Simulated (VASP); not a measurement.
GaN, 4 atoms in the cell. Symmetry: P6_3/mmc, No. 194, hexagonal system. The conventional cell has a = 2.967 Å, b = 2.967 Å, c = 5.033 Å, α = 90.00°, β = 90.00°, γ = 120.00°. Within 2.8 Å of Ga (site symmetry -3m) lie 6 N at 2.13 Å and 2 Ga at 2.52 Å. N (site symmetry -6m2) has 6 Ga at 2.13 Å within 2.8 Å. 

```yaml
Program: VASP 6.6.1
Task: single point
Functional: HSE06
Potentials_or_basis: VASP PAW PBE potentials, release 64 (Ga_d, N)
Cutoff: 520 eV
k_mesh: 6 × 6 × 4
Occupations: gaussian, width 0.01 eV
Spin: no spin polarisation
Dipole_correction: no
Grid_for_exact_exchange_PRECFOCK: Normal
Further_INCAR_settings: ALGO = Normal; EDIFF = 1e-06; NBANDS = 26
Share_of_exact_exchange: 0.25
Screening_parameter: 0.2079 1/Å
```

Potentials or basis: VASP PAW PBE potentials, release 64 (Ga_d, N).

Run with:

```bash
$ cat potpaw_PBE.64/Ga_d/POTCAR potpaw_PBE.64/N/POTCAR > POTCAR
$ cp INCAR.step1 INCAR
$ mpirun -np 4 vasp_std > vasp.out
$ cp INCAR.step2 INCAR
$ mpirun -np 4 vasp_std > vasp.out
```

Hardware: 4 MPI ranks on Intel(R) Xeon(R) Platinum 8488C (Sapphire Rapids) (shared host).

Q: Estimate the wall time of this run.

A: It took 31 min on 4 MPI ranks on Intel(R) Xeon(R) Platinum 8488C (Sapphire Rapids), with other jobs on the host, peak memory 0.27 GiB a rank. Counts: k points 21.
